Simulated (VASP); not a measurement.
Here is a VASP 6.6.1 calculation.

INCAR

```
SYSTEM = K3Hg
  PREC = Accurate
  ENCUT = 520
  EDIFF = 1E-6
  ISMEAR = 1
  SIGMA = 0.05
  LREAL = .FALSE.
  LASPH = .TRUE.
  NELM = 100
  ALGO = Normal
  ISIF = 2
  LWAVE = .FALSE.
  LCHARG = .TRUE.
  GGA = PS
  LELF = .TRUE.
  LVHAR = .TRUE.
  NBANDS = 28
```

KPOINTS

```
Automatic mesh
0
G
  3 3 3
  0 0 0
```

The input POSCAR:

```
K3Hg
1.0
    0.0225423038      4.5374123398      4.5114657289
    4.6676445598     -0.0762924205      4.6103004531
    4.5396785502      4.5082810544      0.0516735892
K Hg
3 1
Direct
    0.2513300000      0.2478600000      0.2576400000
    0.7566700000      0.7480600000      0.7436800000
    0.5048100000      0.5088400000      0.4930700000
    0.9948300000      0.9996500000      0.0066000000
```

Potentials or basis: VASP PAW PBE potentials, release 64 (K_sv, Hg).

The run is started by

```bash
$ cat potpaw_PBE.64/K_sv/POTCAR potpaw_PBE.64/Hg/POTCAR > POTCAR
$ mpirun -np 1 vasp_std > vasp.out
```

Problem. Predict the pressure.

Solution. -0.1 GPa.

Problem. What does it give for the largest force?

Solution. 0.069 eV/Å.

Stress tensor (GPa, compression positive):
```
-0.06  0.02  0.00
 0.02 -0.19  0.13
 0.00  0.13 -0.12
```

Caveat: the k points lie up to 0.40 Å⁻¹ apart; the PAW data sets were made with another functional, which shifts forces and pressure a little.

Run time: the PBEsol single point behind this (4 atoms in its input) took 57 s of wall time on one MPI rank of Intel Xeon 6975P-C. The host was shared, so the time is rough.
